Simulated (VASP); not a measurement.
A run of VASP 6.6.1 is set up as follows.

Contents of INCAR:

```
ALGO = Normal
EDIFF = 1E-8
ENCUT = 400
GGA_COMPAT = F
ISIF = 2
ISMEAR = 0
LASPH = T
LCHARG = F
LEPSILON = T
LREAL = F
LWAVE = F
NELM = 120
PREC = Accurate
SIGMA = 0.01
```

KPOINTS

```
k-points
0
Gamma
  6 6 6
```

POSCAR

```
PbSe
1.0
    0.0000000000      3.0606500000      3.0606500000
    3.0606500000      0.0000000000      3.0606500000
    3.0606500000      3.0606500000      0.0000000000
Pb Se
1 1
Direct
    0.0000000000      0.0000000000      0.0000000000
    0.5000000000      0.5000000000      0.5000000000
```

Potentials or basis: VASP PAW LDA potentials, release 64 (Pb_d, Se).

The run is started by

```sh
$ cat potpaw_LDA.64/Pb_d/POTCAR potpaw_LDA.64/Se/POTCAR > POTCAR
$ mpirun -np 1 vasp_std > vasp.out
```

Task: What does it give for the electronic dielectric tensor (diagonal)?

Result: 171.89.

Task: Predict the Born charges (mean of the diagonal).

Result: Pb -1.57; Se +1.57 e.

Task: What does it give for the band gap on the k mesh?

Result: 0.16 eV.

Electronic dielectric tensor:
```
171.89   0.00   0.00
  0.00 171.89   0.00
  0.00   0.00 171.89
```

Caveat: the gap is small at this level, which inflates the dielectric constant; spin-orbit coupling is left out, which moves the levels of the heavy elements. A k mesh can miss the band edges.

Timing: the VASP run behind this (2 atoms in its input) took 2.4 min on one MPI rank of AMD EPYC (Zen 3). The host was shared with other jobs.
